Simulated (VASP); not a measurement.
Crystal: MgC2.

```
Mg C
1.0
     3.94734    0.00000    0.00000
     0.00000    3.94734    0.00000
     0.00000    0.00000    4.98789
Mg C
2 4
Cartesian
  0.0000 0.0000 0.0000
  1.9737 1.9737 2.4939
  1.5306 1.5306 0.0000
  0.4430 3.5043 2.4939
  2.4167 2.4167 0.0000
  3.5043 0.4430 2.4939
```

Base run:

| Property | Result |
| --- | --- |
| Program | VASP 6.6.1 |
| Functional | PBE |
| Potentials or basis | VASP PAW PBE potentials, release 64 (Mg, C) |
| Cutoff | 600 eV |
| k mesh | 4 × 4 × 4 |
| Occupations | methfessel-paxton, width 0.02 eV |
| Spin | no spin polarisation |

Its results: band gap on the k mesh 2.59 eV (least direct gap 2.97 eV); pressure -0.1 GPa; largest force 0.178 eV/Å.

Task: The run is repeated on the same cell with these changes: k mesh from 4 × 4 × 4 to 4 × 4 × 5. What comes out?

Result: Band gap on the k mesh 2.65 eV (least direct gap 2.97 eV); pressure -0.1 GPa; largest force 0.178 eV/Å.

A k mesh can miss the band edges.

Timing: of two timed runs behind this (PBE single point; inputs of 6 atoms), the shorter needed 21 s of wall time and the longer 33 s, on one MPI rank of Intel Xeon 8481C. Launch command: `mpirun -np 1 vasp_std > vasp.out`. The hosts were shared, so the times are rough.
